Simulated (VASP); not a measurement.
# Si12HO24 (a cell with a defect) in VASP: single point with PBEsol

Aim: the single point of Si12HO24 (a cell with a defect) with PBEsol.

Program: VASP 6.6.1. These are calculated values, not measurements. Logs are shortened: lines on timing, memory, paths and dates and some standing lists are left out, and cuts for length are marked.

## (1) The cell of the first run

The cell holds a defect, 37 atoms: a = 8.926 Å, b = 8.926 Å, c = 10.460 Å, α = 90.00°, β = 90.00°, γ = 130.29°.

## (2) Single point, PBEsol, collinear spin

INCAR reads:

```
PREC     = Accurate       # precision mode
ENCUT    = 520            # plane-wave cutoff, eV
EDIFF    = 1E-6           # SCF threshold, eV
ISMEAR   = 0              # smearing method
SIGMA    = 0.02           # smearing width, eV
LREAL    = Auto         
LASPH    = T              # aspherical terms in the spheres
NELM     = 200            # most SCF steps
ALGO     = Normal         # electronic algorithm
ISIF     = 2              # what is computed and relaxed
LWAVE    = F              # write WAVECAR
LCHARG   = F              # write CHGCAR
ISPIN    = 2              # spin polarisation
MAGMOM   = 0 0 0 0 0 0 0 0 0 0 0 0 0 0 0 0 0 0 0 0 0 0 0 0 0 0 0 0 0 0 0 0 0 0 0 0 1 # initial moments
LORBIT   = 11             # projections on sites
GGA      = PS             # functional
NBANDS   = 124            # bands
GGA_COMPAT= F            
NCORE    = 4
```

KPOINTS reads:

```
regular mesh
0
Gamma
  2 2 1
```

POSCAR reads:

```
Si12HO24
1.0
    3.7515500000     -8.0990730000      0.0000000000
    3.7515500000      8.0990730000      0.0000000000
    0.0000000000      0.0000000000     10.4600840000
Si O H
12 24 1
Direct
    0.0103583267      0.4036894239      0.1250644125
    0.4019939653      0.0115613114      0.3750231274
    0.5977507335      0.9909428112      0.1251193113
    0.9896996583      0.5993118422      0.3750253479
    0.4432021705      0.5583472035      0.1250737640
    0.5569289314      0.4444383122      0.3750232364
    0.0103581737      0.4036880153      0.6249860111
    0.4022864306      0.0116027109      0.8750231113
    0.5977503803      0.9909434028      0.6249276659
    0.9896428187      0.5992574199      0.8750245661
    0.4432004467      0.5583463630      0.6249729205
    0.5568872268      0.4444830232      0.8750232985
    0.0001610769      0.5016635940      0.2500105285
    0.4996307211      0.0010055387      0.2500140829
    0.5000961245      0.0012564647      0.0000331490
   -0.0000994531      0.5015200136      0.0000678391
    0.2098801234      0.4367070271      0.1252836552
    0.4350659066      0.2110500944      0.3750227320
    0.5651800101      0.7917234931      0.1250794435
    0.7902731350      0.5663014798      0.3750250248
    0.8315708851      0.1697748788      0.1254180561
    0.1681118630      0.8331825487      0.3750250041
    0.4999785837      0.5013719049      0.0000611256
    0.5000617581      0.5013475443      0.2500100644
   -0.0000992734      0.5015160862      0.7499839153
    0.5000941427      0.0012562678      0.7500128183
    0.4996326150      0.0010081782      0.5000318288
    0.0001611038      0.5016646293      0.5000406991
    0.2098781029      0.4367049433      0.6247656298
    0.4353180147      0.2110940269      0.8750235006
    0.5651776670      0.7917232302      0.6249668365
    0.7903519824      0.5665249375      0.8750238120
    0.8315704316      0.1697743862      0.6246308943
    0.1683958988      0.8330624856      0.8750234899
    0.5000586962      0.5013463731      0.5000352274
    0.4999788830      0.5013708095      0.7499851740
    1.0357323387      1.1666777249      0.8749845260
```

Potentials or basis: VASP PAW PBE potentials, release 64 (Si, O, H).

Run with:

```
> cat potpaw_PBE.64/Si/POTCAR potpaw_PBE.64/O/POTCAR potpaw_PBE.64/H/POTCAR > POTCAR
> mpirun -np 4 vasp_std > vasp.out
```

OUTCAR:

```text
PREC = Accurate
   ENCUT = 520
   EDIFF = 1E-6
   ISMEAR = 0
   LREAL = Auto
   LASPH = T
   NELM = 200
   ISIF = 2
   ISPIN = 2
   LORBIT = 11
   GGA = PS

 ion  position               nearest neighbor table
   1  0.010  0.404  0.125-  17 1.61  13 1.61  16 1.61  21 1.61   3 3.10
   2  0.402  0.012  0.375-  18 1.61  27 1.61  14 1.61  22 1.61   4 3.09
   3  0.598  0.991  0.125-  19 1.61  14 1.61  15 1.61  21 1.61   1 3.10
   4  0.990  0.599  0.375-  20 1.61  28 1.61  13 1.61  22 1.61   2 3.09
   5  0.443  0.558  0.125-  24 1.60  23 1.60  19 1.61  17 1.61
   6  0.557  0.444  0.375-  35 1.60  24 1.60  20 1.61  18 1.61
   7  0.010  0.404  0.625-  29 1.61  28 1.61  25 1.61  33 1.61   9 3.10
   8  0.402  0.012  0.875-  30 1.61  26 1.61  15 1.61  34 1.61  10 3.09
   9  0.598  0.991  0.625-  31 1.61  27 1.61  26 1.61  33 1.61   7 3.10
  10  0.990  0.599  0.875-  32 1.61  25 1.61  16 1.61  34 1.61   8 3.09
  11  0.443  0.558  0.625-  35 1.60  36 1.60  31 1.61  29 1.61
  12  0.557  0.444  0.875-  36 1.60  23 1.60  32 1.61  30 1.61
  13  0.000  0.502  0.250-   4 1.61   1 1.61
  14  0.500  0.001  0.250-   3 1.61   2 1.61
  15  0.500  0.001  0.000-   3 1.61   8 1.61
  16  1.000  0.502  0.000-  10 1.61   1 1.61
  17  0.210  0.437  0.125-   1 1.61   5 1.61
[... 17 lines left out ...]
  35  0.500  0.501  0.500-  11 1.60   6 1.60
  36  0.500  0.501  0.750-  11 1.60  12 1.60
  37  0.036  0.167  0.875-

  LATTYP: Found a base centered orthorhombic cell.
 ALAT       =     7.5031000000
 B/A-ratio  =     2.1588604710
 C/A-ratio  =     1.3941016380

  Lattice vectors:

 A1 = (   3.7515500000,  -8.0990730000,   0.0000000000)
 A2 = (   3.7515500000,   8.0990730000,   0.0000000000)
 A3 = (   0.0000000000,   0.0000000000,  10.4600840000)

Analysis of symmetry for initial positions (statically):
=====================================================================
 Subroutine PRICEL returns:
 Original cell was already a primitive cell.

 Routine SETGRP: Setting up the symmetry group for a
 base centered orthorhombic supercell.

 Subroutine GETGRP returns: Found  1 space group operations
 (whereof  1 operations were pure point group operations)
 out of a pool of  8 trial point group operations.

The static configuration has the point symmetry C_1 .

Analysis of symmetry for dynamics (positions and initial velocities):
=====================================================================
 Subroutine PRICEL returns:
 Original cell was already a primitive cell.

 Routine SETGRP: Setting up the symmetry group for a
 base centered orthorhombic supercell.

 Subroutine GETGRP returns: Found  1 space group operations
 (whereof  1 operations were pure point group operations)
 out of a pool of  8 trial point group operations.

The dynamic configuration has the point symmetry C_1 .

Analysis of structural, dynamic, and magnetic symmetry:
=====================================================================
 Subroutine PRICEL returns:
 Original cell was already a primitive cell.

 Routine SETGRP: Setting up the symmetry group for a
 base centered orthorhombic supercell.

 Subroutine GETGRP returns: Found  1 space group operations
 (whereof  1 operations were pure point group operations)
 out of a pool of  8 trial point group operations.

The overall configuration has the point symmetry C_1 .

 Subroutine INISYM returns: Found  1 space group operations
 (whereof  1 operations are pure point group operations),
 and found     1 'primitive' translations

----------------------------------------------------------------------------------------

                                     Primitive cell

  volume of cell :     635.6400

  direct lattice vectors                    reciprocal lattice vectors
     3.751550000 -8.099073000  0.000000000     0.133278245 -0.061735460  0.000000000
     3.751550000  8.099073000  0.000000000     0.133278245  0.061735460  0.000000000
     0.000000000  0.000000000 10.460084000     0.000000000  0.000000000  0.095601527

  length of vectors
     8.925755478  8.925755478 10.460084000     0.146882122  0.146882122  0.095601527

  position of ions in fractional coordinates (direct lattice)
     0.010358327  0.403689424  0.125064413
[... 111 lines left out ...]
   total plane-waves  NPLWV = 392000
   dimension x,y,z NGX =    70 NGY =   70 NGZ =   80
   dimension x,y,z NGXF=   140 NGYF=  140 NGZF=  160
   ions per type =              12  24   1
   NGX,Y,Z   is equivalent  to a cutoff of  13.04, 13.04, 12.71 a.u.
   NGXF,Y,Z  is equivalent  to a cutoff of  26.08, 26.08, 25.43 a.u.
 SYSTEM =  unknown system
   PREC   = accura    normal or accurate (medium, high low for compatibility)
   ISTART =      0    job   : 0-new  1-cont  2-samecut
   ICHARG =      2    charge: 1-file 2-atom 10-const
   ISPIN  =      2    spin polarized calculation?
   LNONCOLLINEAR =      F non collinear calculations
   LSORBIT =      F    spin-orbit coupling
   LASPH  =      T    aspherical Exc in radial PAW
   ENCUT  =  520.0 eV  38.22 Ry    6.18 a.u.  16.60 16.60 19.45*2*pi/ulx,y,z
   NELM   =    200;   NELMIN=  2; NELMDL= -5     # of ELM steps
   EDIFF  = 0.1E-05   stopping-criterion for ELM
   LREAL  =      T    real-space projection
   EDIFFG = 0.1E-04   stopping-criterion for IOM
   NSW    =      0    number of steps for IOM
   IBRION =     -1    ionic relax: 0-MD 1-quasi-New 2-CG
   NFREE  =      0    steps in history (QN), initial steepest desc. (CG)
   ISIF   =      2    stress and relaxation
   ISYM   =      2    0-nonsym 1-usesym 2-fastsym
   POTIM  = 0.5000    time-step for ionic-motion
   TEBEG  =    0.0;   TEEND  =   0.0 temperature during run
   PSTRESS=    0.0 pullay stress
   NELECT =     193.0000    total number of electrons
   NUPDOWN=      -1.0000    fix difference up-down
   EMIN   =  10.00;   EMAX   =-10.00  energy-range for DOS
   EFERMI =   0.00;   METHOD = LEGACY
   ISMEAR =     0;   SIGMA  =   0.02  broadening in eV -4-tet -1-fermi 0-gaus
   EFERMI_NEDOS =   21; number of points for ismear=-14 and -15
   IALGO  =     38    algorithm
   IMIX   =      4    mixing-type and parameters
     AMIX     =   0.40;   BMIX     =  1.00
     AMIX_MAG =   1.60;   BMIX_MAG =  1.00
  volume/ion in A,a.u.               =      17.18       115.93
  Fermi-wavevector in a.u.,A,eV,Ry     =   1.100331  2.079325 16.472972  1.210729
  Thomas-Fermi vector in A             =   2.236741
   LORBIT       =     11    0 simple, 1 ext, 2 COOP (PROOUT), +10 PAW based schemes
   GGA     = PS    functional components
   LHFCALC =     F    Hartree Fock is set to
   AEXX    =    0.0000 exact exchange contribution
   IVDW    =     0    specifies the selected vdW correction
   LEPSILON=     F    determine dielectric tensor
   LRPA    =     F    only Hartree local field effects (RPA)
 spin polarized calculation
 Gauss-broadening in eV      SIGMA  =   0.02
  energy-cutoff  :      520.00
  volume of cell :      635.64
 maximum number of plane-waves:     17149
 NGX is ok and might be reduce to    70

 number of electron     193.0000009 magnetization       1.0000000

 Free energy of the ion-electron system (eV)
  ---------------------------------------------------
  ext. energy  EPLUGINS =         0.00000000
  ---------------------------------------------------
  free energy    TOTEN  =      -296.63364797 eV

  energy without entropy =     -296.63364797  energy(sigma->0) =     -296.63364797

 E-fermi :  -0.6917     XC(G=0):  -7.3776

 val. band max:       -0.8682530625   @ k =   0.5000   0.0000   0.0000
 cond. band min:       3.9883181832   @ k =   0.0000   0.0000   0.0000
 fundamental gap:      4.8565712456
 Fermi energy:        -0.6917350561

 spin component 1

 k-point     1 :       0.0000    0.0000    0.0000
  band No.  band energies     occupation
      1     -20.6478      1.00000
      2     -20.2336      1.00000
      3     -20.2332      1.00000
      4     -19.9912      1.00000
      5     -19.9866      1.00000
      6     -19.7692      1.00000
[... 433 lines left out ...]
    107       7.4710      0.00000
    108       7.5655      0.00000
 Fermi energy:        -0.6917350561

 spin component 2

 k-point     1 :       0.0000    0.0000    0.0000
  band No.  band energies     occupation
      1     -20.6467      1.00000
      2     -20.2326      1.00000
      3     -20.2317      1.00000
      4     -19.9904      1.00000
      5     -19.9856      1.00000
      6     -19.7676      1.00000
[... 433 lines left out ...]
    107       7.4909      0.00000
    108       7.5822      0.00000
 [bands above 108 left out]

------------------------ aborting loop because EDIFF is reached ----------------------------------------

  FORCE on cell =-STRESS in cart. coord.  units (eV):
  Direction    XX          YY          ZZ          XY          YZ          ZX
  --------------------------------------------------------------------------------------
  -------------------------------------------------------------------------------------
  Total        7.1425146      6.7139897      7.3117300     -0.0197844     -0.0003163     -0.0001936
  in kB       18.0032329     16.9231044     18.4297527     -0.0498681     -0.0007973     -0.0004881
  external PRESSURE =      17.7853634 kB  Pullay stress =       0.0000000 kB

 VOLUME and BASIS-vectors are now :
 -----------------------------------------------------------------------------
  energy-cutoff  :      520.00
  volume of cell :      635.64
      direct lattice vectors                 reciprocal lattice vectors
     3.751550000 -8.099073000  0.000000000     0.133278245 -0.061735460  0.000000000
     3.751550000  8.099073000  0.000000000     0.133278245  0.061735460  0.000000000
     0.000000000  0.000000000 10.460084000     0.000000000  0.000000000  0.095601527

 POSITION                                       TOTAL-FORCE (eV/Angst)
 -----------------------------------------------------------------------------------
      1.55332      3.18562      1.30818         0.000677     -0.023661     -0.015771
      1.55147     -3.16214      3.92277         0.008117      0.018271     -0.000050
      5.96006      3.18449      1.30876         0.001174     -0.019370     -0.004253
      5.96126     -3.16178      3.92280        -0.004192      0.017065      0.000085
      3.75736      0.93257      1.30828         0.000472     -0.022338      0.002566
      3.75668     -0.91107      3.92277        -0.005003      0.029706      0.000581
[... 29 lines left out ...]
      3.75661      0.01127      7.84491        -0.002580     -0.012186      0.015739
      0.75935      1.06054      9.15241        -0.000400     -0.000233      0.000045
 -----------------------------------------------------------------------------------
    total drift:                                0.008482     -0.028034     -0.000270

  FREE ENERGIE OF THE ION-ELECTRON SYSTEM (eV)
  ---------------------------------------------------
  free  energy   TOTEN  =      -296.6336479740 eV

  energy  without entropy=     -296.6336479740  energy(sigma->0) =     -296.63364797

 total charge

# of ion       s       p       d       tot
------------------------------------------
    1        0.641   1.012   0.000   1.653
    2        0.642   1.013   0.000   1.655
    3        0.642   1.013   0.000   1.655
    4        0.642   1.013   0.000   1.655
    5        0.641   1.017   0.000   1.658
    6        0.641   1.017   0.000   1.658
[... 29 lines left out ...]
   36        1.538   3.722   0.000   5.260
   37        0.371   0.000   0.000   0.371
--------------------------------------------------
tot         45.042 101.144   0.000 146.186

 magnetization (x)

# of ion       s       p       d       tot
------------------------------------------
    1       -0.000  -0.000   0.000  -0.000
    2        0.000   0.000   0.000   0.000
    3       -0.000   0.000   0.000   0.000
    4        0.000   0.000   0.000   0.000
    5       -0.000   0.000   0.000   0.000
    6        0.000  -0.000   0.000   0.000
[... 29 lines left out ...]
   36        0.000   0.001   0.000   0.001
   37        0.370   0.000   0.000   0.370
--------------------------------------------------
tot          0.372   0.018   0.000   0.390
```

Wall time 7.8 min (4 MPI ranks of Intel Xeon Platinum 8259CL at 2.50GHz (Skylake/Cascade Lake), shared host); peak memory 0.42 GiB.

Results:

```yaml
Free_energy: -296.6336 eV
Pressure: 1.8 GPa
Largest_force: 0.035 eV/Å
Band_gap_on_the_k_mesh: 4.86 eV
Net_moment: 1.00 μB per cell
Site_moments: Si -0.00, +0.00 (each value once); O +0.00; H +0.37 μB
Valence_electrons_inside_the_program's_atomic_spheres: Si 1.65, 1.66 (each value once); O 5.25, 5.24, 5.26 (each value once); H 0.37
```

Forces in eV/Å, atoms in the order of the input:
```
Si   0.001 -0.024 -0.016
Si   0.008  0.018  0.000
Si   0.001 -0.019 -0.004
Si  -0.004  0.017  0.000
Si   0.000 -0.022  0.003
Si  -0.005  0.030  0.001
Si   0.001 -0.023  0.015
Si   0.009  0.011  0.000
Si   0.001 -0.019  0.004
Si  -0.005  0.014  0.000
Si   0.001 -0.023 -0.003
Si  -0.004  0.028  0.000
O    0.000 -0.001  0.000
O   -0.003  0.003  0.006
O   -0.003  0.004 -0.009
O   -0.009 -0.023  0.025
O   -0.015  0.022 -0.004
O    0.009 -0.003  0.000
O    0.003  0.006 -0.002
O   -0.008  0.000  0.000
O    0.020  0.003  0.000
O    0.004  0.005  0.000
O   -0.003 -0.012 -0.016
O   -0.001 -0.007  0.008
O   -0.009 -0.023 -0.025
O   -0.003  0.004  0.009
O   -0.003  0.003 -0.006
O    0.000 -0.001  0.000
O   -0.015  0.022  0.004
O    0.016  0.001  0.000
O    0.003  0.006  0.001
O   -0.016  0.011  0.000
O    0.020  0.002  0.000
O    0.014  0.009  0.000
O   -0.001 -0.007 -0.007
O   -0.003 -0.012  0.016
H    0.000  0.000  0.000
```

Stress tensor (GPa, compression positive):
```
1.80 0.00 0.00
0.00 1.69 0.00
0.00 0.00 1.84
```

Caveat: the k points lie up to 0.60 Å⁻¹ apart; the PAW data sets were made with another functional, which shifts forces and pressure a little.
